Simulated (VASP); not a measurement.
Crystal: HfN.

```
Hf N
1.0
     0.00000    2.25900    2.25900
     2.25900    0.00000    2.25900
     2.25900    2.25900    0.00000
Hf N
1 1
Direct
  0.00000 0.00000 0.00000
  0.50000 0.50000 0.50000
```

- Program: VASP 6.6.1
- Task: relaxation of cell and atoms
- Functional: LDA
- Potentials or basis: VASP PAW LDA potentials, release 64 (Hf_pv, N)
- Cutoff: 600 eV
- k mesh: 8 × 8 × 8
- Occupations: gaussian, width 0.1 eV
- Spin: no spin polarisation

At the start: pressure -10.4 GPa; volume 11.53 Å³/atom.

Problem. Where does the relaxation end?

Solution. Over 3 steps the energy falls by 14.0 meV/atom and the volume is 11.12 Å³/atom (-3.5 %); space group Fm-3m (No. 225, to 0.1 Å) before and after.

Step by step:
```csv
step,energy change (eV),largest force (eV/Å),pressure (GPa),volume (Å³)
1,0.0000,0.0000,-10.43,23.06
2,0.0958,0.0000,26.72,20.64
3,-0.0279,0.0000,-0.29,22.25
```

Final structure:
```
Hf N
1.0
     0.00000    2.23222    2.23222
     2.23222    0.00000    2.23222
     2.23222    2.23222    0.00000
Hf N
1 1
Cartesian
  0.0000 0.0000 0.0000
  2.2322 2.2322 2.2322
```

Caveat: an odd number of electrons without spin polarisation forces a metal; a magnetic or distorted state may lie lower.

A run of the LDA cell relaxation behind this (2 atoms in its input) took 21 s on one MPI rank of Intel Xeon 8481C. Launch command: `mpirun -np 1 vasp_std > vasp.out`. The host was shared with other jobs, which can slow a run.
